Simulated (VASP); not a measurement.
A run of VASP 6.6.1 is set up as follows.

INCAR

```
  ALGO = Normal
  DIPOL = 0.5 0.5 0.313
  EDIFF = 1E-6
  ENCUT = 400
  GGA = PE
  GGA_COMPAT = F
  IDIPOL = 3
  ISIF = 2
  ISMEAR = 0
  IVDW = 12
  LASPH = T
  LCHARG = F
  LDIPOL = T
  LREAL = F
  LWAVE = F
  NBANDS = 18
  NELM = 120
  NELMDL = -8
  PREC = Accurate
  SIGMA = 0.05
```

File KPOINTS:

```
k-points
0
Gamma
  6 6 1
```

File POSCAR:

```
InSbH2
1.0
    4.6453219063      0.0000000000      0.0000000000
   -2.3226609532      4.0229667796      0.0000000000
    0.0000000000      0.0000000000     18.7745581424
In Sb H
1 1 2
Direct
    0.3333333333      0.6666666667      0.2543100139
    0.6666666667      0.3333333333      0.2130542817
    0.1467822213      0.5733914298      0.3927952970
   -0.1467822213      0.4266085702      0.3927952970
```

Potentials or basis: VASP PAW PBE potentials, release 64 (In_d, Sb, H).

Run with:

```bash
$ cat potpaw_PBE.64/In_d/POTCAR potpaw_PBE.64/Sb/POTCAR potpaw_PBE.64/H/POTCAR > POTCAR
$ mpirun -np 1 vasp_std > vasp.out
```

Question: Predict the largest force.

Answer: 4.451 eV/Å.

Question: Estimate the dispersion energy per atom.

Answer: -0.097 eV.

Question: Predict the band gap on the k mesh.

Answer: 0.67 eV.

Forces on the atoms (eV/Å):
```
In   0.061  0.035 -0.003
Sb  -0.163 -0.094 -0.131
H   -3.753 -2.167  0.147
H    3.854  2.225 -0.013
```

Caveat: spin-orbit coupling is left out, which moves the levels of the heavy elements.

The PBE+D3(BJ) single point behind this (4 atoms in its input) took 96 s of wall time on one MPI rank of Intel Xeon 8481C. The host was shared with other jobs.
